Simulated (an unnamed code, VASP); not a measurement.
**BiRh: VASP beside the unnamed code**

```
CELL_PARAMETERS angstrom
0.00000 3.05236 3.05236
3.05236 0.00000 3.05236
3.05236 3.05236 0.00000
ATOMIC_POSITIONS crystal
Rh 0.00000 0.00000 0.00000
Bi 0.25000 0.25000 0.25000
```

Alike in both runs: task single point; functional LDA; k mesh 10 × 10 × 10; occupations gaussian, width 0.05 eV; no spin polarisation.

|  | VASP | unnamed code |
| --- | --- | --- |
| version | VASP 6.6.1 | unnamed code |
| potentials or method | VASP PAW LDA potentials, release 64 (Rh_pv, Bi_d) | scalar-relativistic, plane waves, PAW |
| plane-wave cutoff (eV) | 500 | 420 |
| valence electrons in the cell | 30 | 32 |

```tsv
	VASP	unnamed code	unnamed code less VASP
gap on the k mesh at the Fermi level (eV)	none	none	-
pressure (GPa)	-5.4	-5.6	-0.20
```

LDA's correlation is that of Perdew and Zunger in VASP and of Perdew and Wang (1992) in the unnamed code. A gap of «none» marks a metal or a gap that the smearing closes. VASP's potentials hold 30 valence electrons a cell and the unnamed code's 32, so a difference there can come from the potentials and not from the codes.

Neither program's run includes spin-orbit coupling.

How long it took:

|  | VASP | unnamed code |
| --- | --- | --- |
| wall time | not given | 2.6 s |
| run on | 1 core | 2 threads |
| processor | Intel Xeon 8259CL | Arm Neoverse V2 |
| launch command | `mpirun -np 1 vasp_std > vasp.out` | `dft run input.yaml --threads 2 --pin off --max-ram 2662MiB --backend cpu --events-out ev --progress --plain --runs-dir out` |

Each run was timed once on a shared host, so it is rough. A run may also have computed things that aren't shown. The unnamed code was a development build.
